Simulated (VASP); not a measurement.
# AlCo (rocksalt type) (Fm-3m) in VASP: further runs

AlCo (rocksalt type) is run at these levels: PBE; tasks: single point.

Everything below comes from runs of VASP 6.6.1. Logs are shortened: lines on timing, memory, paths and dates and some standing lists are left out, and cuts for length are marked.

## 1. The cell of the first run

Symmetry: Fm-3m, No. 225, cubic system. Conventional cell: a = 4.789 Å, b = 4.789 Å, c = 4.789 Å, α = 90.00°, β = 90.00°, γ = 90.00°. Within 3.2 Å of Co (site symmetry m-3m) lie 6 Al at 2.39 Å. Within 3.2 Å of Al (site symmetry m-3m) lie 6 Co at 2.39 Å.

## 2. Single point, PBE

POSCAR

```
AlCo
1.0
    0.0000000000      2.3943587315      2.3943587315
    2.3943587315      0.0000000000      2.3943587315
    2.3943587315      2.3943587315      0.0000000000
Co Al
1 1
Direct
    0.0000000000      0.0000000000      0.0000000000
    0.5000000000      0.5000000000      0.5000000000
```

INCAR.step1

```
  PREC = Accurate
  ENCUT = 520
  EDIFF = 1E-7
  ISMEAR = -1
  SIGMA = 0.05
  LREAL = False
  LASPH = True
  NELM = 100
  ALGO = Normal
  ISIF = 2
  LWAVE = False
  LCHARG = True
  LMAXMIX = 4
  GGA = PE
  NBANDS = 13
```

KPOINTS.step1

```
regular mesh
0
Gamma
  15 15 15
```

INCAR.step2

```
  PREC = Accurate
  ENCUT = 520
  EDIFF = 1E-7
  ISMEAR = -5
  SIGMA = 0.05
  LREAL = False
  LASPH = True
  NELM = 100
  ALGO = Normal
  ISIF = 2
  LWAVE = False
  LCHARG = False
  LMAXMIX = 4
  GGA = PE
  LORBIT = 11
  NEDOS = 1001
  ICHARG = 11
```

KPOINTS.step2

```
regular mesh
0
Gamma
  23 23 23
```

Potentials or basis: VASP PAW PBE potentials, release 64 (Co, Al).

Started as:

```
$ cat potpaw_PBE.64/Co/POTCAR potpaw_PBE.64/Al/POTCAR > POTCAR
$ cp INCAR.step1 INCAR
$ cp KPOINTS.step1 KPOINTS
$ mpirun -np 1 vasp_std > vasp.out
$ cp INCAR.step2 INCAR
$ cp KPOINTS.step2 KPOINTS
$ mpirun -np 1 vasp_std > vasp.out
```

OUTCAR:

```text
PREC = Accurate
   ENCUT = 520
   EDIFF = 1E-7
   ISMEAR = -5
   LREAL = False
   LASPH = True
   NELM = 100
   ISIF = 2
   GGA = PE
   LORBIT = 11
   ICHARG = 11

 ion  position               nearest neighbor table
   1  0.000  0.000  0.000-   2 2.39   2 2.39   2 2.39   2 2.39   2 2.39   2 2.39
   2  0.500  0.500  0.500-   1 2.39   1 2.39   1 2.39   1 2.39   1 2.39   1 2.39

  LATTYP: Found a face centered cubic cell.
 ALAT       =     4.7887174630

  Lattice vectors:

 A1 = (   0.0000000000,   2.3943587315,   2.3943587315)
 A2 = (   2.3943587315,   0.0000000000,   2.3943587315)
 A3 = (   2.3943587315,   2.3943587315,   0.0000000000)

Analysis of symmetry for initial positions (statically):
=====================================================================
 Subroutine PRICEL returns:
 Original cell was already a primitive cell.

 Routine SETGRP: Setting up the symmetry group for a
 face centered cubic supercell.

 Subroutine GETGRP returns: Found 48 space group operations
 (whereof 48 operations were pure point group operations)
 out of a pool of 48 trial point group operations.

The static configuration has the point symmetry O_h .

Analysis of symmetry for dynamics (positions and initial velocities):
=====================================================================
 Subroutine PRICEL returns:
 Original cell was already a primitive cell.

 Routine SETGRP: Setting up the symmetry group for a
 face centered cubic supercell.

 Subroutine GETGRP returns: Found 48 space group operations
 (whereof 48 operations were pure point group operations)
 out of a pool of 48 trial point group operations.

The dynamic configuration has the point symmetry O_h .

 Subroutine INISYM returns: Found 48 space group operations
 (whereof 48 operations are pure point group operations),
 and found     1 'primitive' translations

----------------------------------------------------------------------------------------

                                     Primitive cell

  volume of cell :      27.4535

  direct lattice vectors                    reciprocal lattice vectors
     0.000000000  2.394358732  2.394358732    -0.208824181  0.208824181  0.208824181
     2.394358732  0.000000000  2.394358732     0.208824181 -0.208824181  0.208824181
     2.394358732  2.394358732  0.000000000     0.208824181  0.208824181 -0.208824181
[... 98 lines left out ...]
   NUPDOWN=      -1.0000    fix difference up-down
   EMIN   =  10.00;   EMAX   =-10.00  energy-range for DOS
   EFERMI =   0.00;   METHOD = LEGACY
   ISMEAR =    -5;   SIGMA  =   0.05  broadening in eV -4-tet -1-fermi 0-gaus
   EFERMI_NEDOS =   21; number of points for ismear=-14 and -15
   IALGO  =     38    algorithm
   IMIX   =      4    mixing-type and parameters
     AMIX     =   0.40;   BMIX     =  1.00
     AMIX_MAG =   1.60;   BMIX_MAG =  1.00
  volume/ion in A,a.u.               =      13.73        92.63
  Fermi-wavevector in a.u.,A,eV,Ry     =   1.242423  2.347838 21.002144  1.543614
  Thomas-Fermi vector in A             =   2.376778
   LORBIT       =     11    0 simple, 1 ext, 2 COOP (PROOUT), +10 PAW based schemes
   GGA     = PE    functional components
   LHFCALC =     F    Hartree Fock is set to
   AEXX    =    0.0000 exact exchange contribution
   IVDW    =     0    specifies the selected vdW correction
   LEPSILON=     F    determine dielectric tensor
   LRPA    =     F    only Hartree local field effects (RPA)
 non-spin polarized calculation
 Fermi weights with tetrahedron method with Bloechl corrections
  energy-cutoff  :      520.00
  volume of cell :       27.45
 maximum number of plane-waves:       754
 NGX is ok and might be reduce to    28

 number of electron      12.0000004 magnetization

 Free energy of the ion-electron system (eV)
  ---------------------------------------------------
  ext. energy  EPLUGINS =         0.00000000
  ---------------------------------------------------
  free energy    TOTEN  =       -10.33262834 eV

  energy without entropy =      -10.33262834  energy(sigma->0) =      -10.33262834

 E-fermi :   8.3303     XC(G=0): -11.3768

 val. band max:        8.3267966049   @ k =  -0.3478   0.4348   0.1304
 cond. band min:       8.2734455547   @ k =  -0.3913   0.3478   0.0870
 fundamental gap:     -0.0533510502
 Fermi energy:         8.3303242032

 k-point     1 :       0.0000    0.0000    0.0000
  band No.  band energies     occupation
      1      -1.4522      2.00000
      2       6.8937      2.00000
      3       6.8937      2.00000
      4       6.8937      2.00000
      5       7.0362      2.00000
      6       7.0362      2.00000
      7      15.5792      0.00000
      8      15.5792      0.00000
      9      15.5792      0.00000
     10      19.4782      0.00000
[... 287 lines left out ...]
 k-point    24 :      -0.4783    0.0435    0.0000
  band No.  band energies     occupation
      1       3.0570      2.00000
      2       3.2879      2.00000
      3       6.3763      2.00000
      4       6.4016      2.00000
      5       7.7663      2.00000
      6       7.7790      2.00000
      7       8.4646      0.00000
      8      15.0549      0.00000
      9      15.3020      0.00000
     10      16.6771      0.00000

 [... further k-points ...]

------------------------ aborting loop because EDIFF is reached ----------------------------------------

  FORCE on cell =-STRESS in cart. coord.  units (eV):
  Direction    XX          YY          ZZ          XY          YZ          ZX
  --------------------------------------------------------------------------------------
  -------------------------------------------------------------------------------------
  Total       -0.0801577     -0.0801577     -0.0801577     -0.0000000     -0.0000000      0.0000000
  in kB       -4.6779770     -4.6779770     -4.6779770     -0.0000000     -0.0000000      0.0000000
  external PRESSURE =      -4.6779770 kB  Pullay stress =       0.0000000 kB

 VOLUME and BASIS-vectors are now :
 -----------------------------------------------------------------------------
  energy-cutoff  :      520.00
  volume of cell :       27.45
      direct lattice vectors                 reciprocal lattice vectors
     0.000000000  2.394358732  2.394358732    -0.208824181  0.208824181  0.208824181
     2.394358732  0.000000000  2.394358732     0.208824181 -0.208824181  0.208824181
     2.394358732  2.394358732  0.000000000     0.208824181  0.208824181 -0.208824181

 POSITION                                       TOTAL-FORCE (eV/Angst)
 -----------------------------------------------------------------------------------
      0.00000      0.00000      0.00000         0.000000      0.000000      0.000000
      2.39436      2.39436      2.39436        -0.000000      0.000000     -0.000000
 -----------------------------------------------------------------------------------
    total drift:                               -0.000000      0.000000      0.000000

  FREE ENERGIE OF THE ION-ELECTRON SYSTEM (eV)
  ---------------------------------------------------
  free  energy   TOTEN  =       -10.3326283412 eV

  energy  without entropy=      -10.3326283412  energy(sigma->0) =      -10.33262834

 total charge

# of ion       s       p       d       tot
------------------------------------------
    1        0.404   0.348   7.608   8.360
    2        0.455   0.381   0.000   0.836
--------------------------------------------------
tot          0.859   0.729   7.608   9.196
```

OUTCAR.step1:

```text
PREC = Accurate
   ENCUT = 520
   EDIFF = 1E-7
   ISMEAR = -1
   LREAL = False
[... 606 lines left out ...]
      0.00000      0.00000      0.00000        -0.000000     -0.000000     -0.000000
      2.39436      2.39436      2.39436         0.000000      0.000000      0.000000
 -----------------------------------------------------------------------------------
    total drift:                               -0.000000      0.000000      0.000000

  FREE ENERGIE OF THE ION-ELECTRON SYSTEM (eV)
  ---------------------------------------------------
  free  energy   TOTEN  =       -10.3378636724 eV

  energy  without entropy=      -10.3254046052  energy(sigma->0) =      -10.33163414
```

OSZICAR.step1:

```text
N       E                     dE             d eps       ncg     rms          rms(c)
DAV:   1     0.388654570875E+02    0.38865E+02   -0.51320E+03  3120   0.941E+02
DAV:   2    -0.950089879082E+01   -0.48366E+02   -0.44770E+02  3305   0.167E+02
DAV:   3    -0.111424492268E+02   -0.16416E+01   -0.16111E+01  3933   0.362E+01
DAV:   4    -0.111694403189E+02   -0.26991E-01   -0.26982E-01  3805   0.414E+00
DAV:   5    -0.111702939957E+02   -0.85368E-03   -0.85366E-03  4005   0.771E-01    0.916E+00
DAV:   6    -0.135355586604E+02   -0.23653E+01   -0.39436E+01  3710   0.751E+01    0.144E+01
DAV:   7    -0.103403062965E+02    0.31953E+01   -0.17356E+01  3750   0.507E+01    0.999E-01
DAV:   8    -0.103427504735E+02   -0.24442E-02   -0.13820E-01  3775   0.290E+00    0.748E-01
DAV:   9    -0.103380092279E+02    0.47412E-02   -0.17144E-02  4143   0.137E+00    0.142E-01
DAV:  10    -0.103378651259E+02    0.14410E-03   -0.71839E-04  4584   0.298E-01    0.517E-02
DAV:  11    -0.103378636341E+02    0.14918E-05   -0.20655E-05  4601   0.386E-02    0.445E-03
DAV:  12    -0.103378636724E+02   -0.38257E-07   -0.19422E-07  3756   0.342E-03
   1 F= -.10337864E+02 E0= -.10331634E+02  d E =-.124591E-01
```

Run time: 3.7 min. Hardware: 1 thread of AMD EPYC 7R13, shared host; peak memory 0.22 GiB.

What came out:

```yaml
Valence_electrons_inside_the_program's_atomic_spheres: Co 8.36; Al 0.84
```

Levels at points of the mesh, in eV from the Fermi level:
```
           k point  band 3  band 4  band 5  band 6  band 7  band 8  band 9  band 10
(0.00, 0.00, 0.00)   -1.44   -1.44   -1.29   -1.29    7.25    7.25    7.25    11.15
```

Caveat: the run has no spin polarisation; tetrahedron occupations give inexact forces and stress in metals. Spin polarisation is off, so any magnetic state and its effect on volume and gap are missing.

## 3. Single point, PBE (7.55 Å³/atom)

This run uses another cell than the first one, of 7.55 Å³/atom.

POSCAR

```
AlCo
1.0
    0.0000000000      1.9617490382      1.9617490382
    1.9617490382      0.0000000000      1.9617490382
    1.9617490382      1.9617490382      0.0000000000
Co Al
1 1
Direct
    0.0000000000      0.0000000000      0.0000000000
    0.5000000000      0.5000000000      0.5000000000
```

INCAR.step1

```
SYSTEM = AlCo
ALGO     = Normal         ! electronic algorithm
EDIFF    = 1E-7           ! SCF threshold, eV
ENCUT    = 520            ! plane-wave cutoff, eV
GGA      = PE             ! functional
ISIF     = 2              ! what is computed and relaxed
ISMEAR   = -1             ! smearing method
LASPH    = .TRUE.         ! aspherical terms in the spheres
LCHARG   = .TRUE.         ! write CHGCAR
LMAXMIX  = 4              ! l up to which the mixer works
LREAL    = .FALSE.        ! projectors in reciprocal space
LWAVE    = .FALSE.        ! write WAVECAR
NBANDS   = 13             ! bands
NELM     = 60             ! most SCF steps
PREC     = Accurate       ! precision mode
SIGMA    = 0.05           ! smearing width, eV
```

KPOINTS.step1

```
k-points
0
G
  15 15 15
  0 0 0
```

INCAR.step2

```
SYSTEM = AlCo
ALGO     = Normal         ! electronic algorithm
EDIFF    = 1E-7           ! SCF threshold, eV
ENCUT    = 520            ! plane-wave cutoff, eV
GGA      = PE             ! functional
ICHARG   = 11             ! starting density
ISIF     = 2              ! what is computed and relaxed
ISMEAR   = -5             ! smearing method
LASPH    = .TRUE.         ! aspherical terms in the spheres
LCHARG   = .FALSE.        ! write CHGCAR
LMAXMIX  = 4              ! l up to which the mixer works
LORBIT   = 10             ! projections on sites
LREAL    = .FALSE.        ! projectors in reciprocal space
LWAVE    = .FALSE.        ! write WAVECAR
NEDOS    = 2001           ! points of the DOS
NELM     = 60             ! most SCF steps
PREC     = Accurate       ! precision mode
SIGMA    = 0.05           ! smearing width, eV
```

KPOINTS.step2

```
k-points
0
G
  23 23 23
  0 0 0
```

Potentials or basis: VASP PAW PBE potentials, release 64 (Co, Al).

Started as:

```
$ cat potpaw_PBE.64/Co/POTCAR potpaw_PBE.64/Al/POTCAR > POTCAR
$ cp INCAR.step1 INCAR
$ cp KPOINTS.step1 KPOINTS
$ mpirun -np 1 vasp_std > vasp.out
$ cp INCAR.step2 INCAR
$ cp KPOINTS.step2 KPOINTS
$ mpirun -np 1 vasp_std > vasp.out
```

Wall time 73 s (1 thread of Intel Xeon 8259CL, shared host); peak memory 0.19 GiB.

The run converged. Its results:

```yaml
Valence_electrons_inside_the_program's_atomic_spheres: Co 9.81; Al 1.30
```

Levels at points of the mesh, in eV from the Fermi level:
| k point | band 3 | band 4 | band 5 | band 6 | band 7 | band 8 | band 9 | band 10 |
| --- | --- | --- | --- | --- | --- | --- | --- | --- |
| (0.00, 0.00, 0.00) | -4.26 | -4.26 | -3.60 | -3.60 | 12.31 | 12.51 | 12.51 | 12.51 |

Caveat: the run has no spin polarisation; tetrahedron occupations give inexact forces and stress in metals. Spin polarisation is off, so any magnetic state and its effect on volume and gap are missing.

[end of part 1 of 2]
